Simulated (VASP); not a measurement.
Input of a VASP 6.6.1 run:

Contents of INCAR:

```
PREC = Accurate
ENCUT = 520
EDIFF = 1E-6
ISMEAR = -1
SIGMA = 0.05
LREAL = Auto
LASPH = T
NELM = 120
ALGO = Normal
ISIF = 2
LWAVE = F
LCHARG = F
GGA = PE
IVDW = 12
NBANDS = 67
GGA_COMPAT = F
```

KPOINTS

```
regular mesh
0
Gamma
  1 1 1
```

File POSCAR:

```
H13C7
1.0
    8.2523720000      0.0000000000      0.0000000000
    0.0000000000      8.2523720000      0.0000000000
    0.0000000000      0.0000000000      8.2523720000
C H
14 26
Direct
    0.6163803571      0.3000470653      0.5931870255
    0.6362655489      0.4330270133      0.5326347382
    0.2360169900      0.4658902919      0.1537497340
    0.2324907311      0.3761827509      0.2884625172
    0.4667506506      0.5639590653      0.8602981058
    0.3787274737      0.6456931413      0.7517717330
    0.9007591999      1.0035417696      0.8336875749
    0.8200066599      0.8659570848      0.8089795273
    0.4799105033      0.9427107746      0.2921947775
    0.5312775527      0.8590742153      0.1703146683
    0.7830233538      0.3321953979      0.1703025506
    0.7508023148      0.2779200938      0.0209636696
    1.0493225463      0.7511537289      0.4049502373
    1.0037356532      0.7882218591      0.2616581027
    0.6398402786      0.5463883596      0.4664961783
    0.6353203661      0.1989488598      0.6748483951
    0.3303050323      0.5491512016      0.1284115646
    0.1616626105      0.4289191035      0.0525667045
    0.3024827286      0.4067436611      0.3940927530
    0.1399597594      0.2814463526      0.3126010316
    0.5277270584      0.6227906352      0.9671279967
    0.4949122507      0.4359837390      0.8590984507
    0.3679911667      0.7727717558      0.7864405531
    0.3233858096      0.6130843350      0.6405552246
    0.9636017378      1.0314731328      0.9540772035
    0.9007349644      1.1010046566      0.7445010962
    0.8240903343      0.7667371272      0.8983356543
    0.7624595692      0.8504221574      0.6908801494
    0.5634258853      0.9866860098      0.3760979268
    0.3488209208      0.9795365502      0.3249974674
    0.6594346450      0.8371774806      0.1634802697
    0.4500039504      0.8151353332      0.0736636691
    0.8657268480      0.4364078595      0.1714294993
    0.7334012572      0.2740666562      0.2780533888
    0.7882218591      0.3493662186     -0.0845211534
    0.6723400254      0.1771369492     -0.0040109680
    1.0218637744      0.8227937374      0.5137432001
    1.1237496322      0.6449660776      0.4274286229
    0.9244008874      0.8887262959      0.2254745666
    1.0328303184      0.7076874382      0.1580999984
```

Potentials or basis: VASP PAW PBE potentials, release 64 (C, H).

The run is started by

```sh
$ cat potpaw_PBE.64/C/POTCAR potpaw_PBE.64/H/POTCAR > POTCAR
$ mpirun -np 1 vasp_gam > vasp.out
```

Problem. What does it give for the pressure?

Solution. 0.6 GPa.

Problem. Estimate the band gap on the k mesh.

Solution. 4.81 eV.

Forces in eV/Å, atoms in the order of the input:
```
C    0.805  0.312  0.437
C   -0.301 -0.199 -0.324
C   -0.212 -1.736  0.248
C   -1.090  0.072  0.289
C    0.553 -0.143  0.471
C    0.936  1.165  1.850
C    0.576  0.383  1.565
C    0.520 -0.045 -0.084
C   -3.391  1.459  1.716
C   -0.270 -1.052 -2.033
C    0.305 -0.035 -0.976
C   -0.295  0.800  0.105
C    0.987 -0.329  3.574
C   -1.399  0.319 -3.999
H    0.012 -0.354  0.236
H   -0.394  0.077 -0.435
H    0.528  0.991  0.044
H   -0.322  0.135 -0.387
H    0.668  0.005  0.315
H    0.358  0.337 -0.399
H   -0.709 -0.190 -0.920
H   -0.130 -0.318 -0.373
H   -0.267  0.362 -0.445
H   -0.389 -0.808 -0.687
H   -0.552 -0.334 -1.383
H    0.120  0.019 -0.034
H   -0.277  0.221 -0.396
H   -0.235 -0.417  0.172
H    1.272  0.651  1.397
H    1.474 -0.646 -0.832
H    0.533 -0.299 -0.416
H    0.359  0.074  0.331
H   -0.257 -0.081  0.782
H    0.268  0.186  0.084
H    0.232 -0.239  0.014
H   -0.345 -0.502  0.026
H   -0.063 -0.012 -0.218
H    0.070 -0.191 -0.042
H    0.228  0.112  0.398
H    0.092  0.249  0.330
```

Caveat: the k points lie up to 0.76 Å⁻¹ apart.

The PBE+D3(BJ) single point behind this (40 atoms in its input) took 75 s on one MPI rank of Intel Xeon 8481C. The host was shared with other jobs.
